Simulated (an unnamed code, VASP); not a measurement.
RbGe4: VASP beside the unnamed code

```
Rb Ge
1.0
     2.72740   -6.22893    0.00000
     2.72740    6.22893    0.00000
     0.00000    0.00000    4.14965
Rb Ge
1 4
Cartesian
  2.7274 0.0000 0.0000
  2.7274 5.0343 2.0748
  2.7274 -5.0343 2.0748
  2.7274 3.5775 0.0000
  2.7274 -3.5775 0.0000
```

Alike in both runs: functional PBE; k mesh 8 × 8 × 10; occupations gaussian, width 0.1 eV; no spin polarisation.

The unnamed code relaxed the structure, and its values are those at the end. VASP's run is a single point on that final structure, the one shown.

|  | VASP | unnamed code |
| --- | --- | --- |
| version | VASP 6.6.1 | unnamed code |
| potentials or method | VASP PAW PBE potentials, release 64 (Rb_sv, Ge_d) | scalar-relativistic, plane waves, PAW |
| plane-wave cutoff (eV) | 520 | 420 |
| valence electrons in the cell | 65 | 65 |

|  | VASP | unnamed code | unnamed code less VASP |
| --- | --- | --- | --- |
| gap on the k mesh at the Fermi level (eV) | none | none | - |
| pressure (GPa) | 0.0 | 0.0 | 0.00 |

A gap of «none» marks a metal or a gap that the smearing closes. The functional is the same, so the differences come from potentials, cutoffs and numerics.

Run times:

|  | VASP | unnamed code |
| --- | --- | --- |
| wall time | not given | 232 s |
| run on | 1 core | 1 thread |
| processor | Intel Xeon 8259CL | Arm Neoverse V2 |
| launch command | `mpirun -np 1 vasp_std > vasp.out` | `dft run input.yaml --threads 1 --pin off --max-ram 2560MiB --backend cpu --events-out ev --progress --plain --runs-dir out` |

Each time is that of a single run on a shared host, so it is rough. The unnamed code's time covers its whole relaxation, of 6 steps. The unnamed code was a development build.
